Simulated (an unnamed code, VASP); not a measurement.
**Hf4Br: VASP beside the unnamed code**

```
Hf Br
1.0
     2.99870    1.73130    4.79358
    -2.99870    1.73130    4.79358
     0.00000   -3.46260    4.79358
Hf Br
4 1
Direct
  0.50000 0.50000 0.50000
  0.50000 0.50000 0.00000
  0.00000 0.50000 0.50000
  0.50000 0.00000 0.50000
  0.00000 0.00000 0.00000
```

Alike in both runs: functional PBE; k mesh 6 × 6 × 6; occupations gaussian, width 0.1 eV; no spin polarisation.

The unnamed code relaxed the structure, and its values are those at the end. VASP's run is a single point on that final structure, the one shown.

```csv
,VASP,unnamed code
version,VASP 6.6.1,unnamed code
potentials or method,"VASP PAW PBE potentials, release 64 (Hf_pv, Br)","scalar-relativistic, plane waves, PAW"
plane-wave cutoff (eV),520,420
valence electrons in the cell,47,111
```

```csv
,VASP,unnamed code,unnamed code less VASP
gap on the k mesh at the Fermi level (eV),none,none,-
pressure (GPa),-0.5,-0.2,+0.25
```

A gap of «none» marks a metal or a gap that the smearing closes. VASP's potentials hold 47 valence electrons a cell and the unnamed code's 111, so a difference there can come from the potentials and not from the codes.

Spin-orbit coupling is off throughout.

Run times:

- unnamed code: 87 s of wall time on 1 thread of an Intel Xeon at 2.5 GHz (Skylake/Cascade Lake), started by `dft run input.yaml --threads 1 --pin off --max-ram 2560MiB --backend cpu --events-out ev --progress --plain --runs-dir out`.

Each time is that of a single run on a host shared with other jobs, which can slow it. The unnamed code's time covers its whole relaxation, of 3 steps. The unnamed code was a development build.
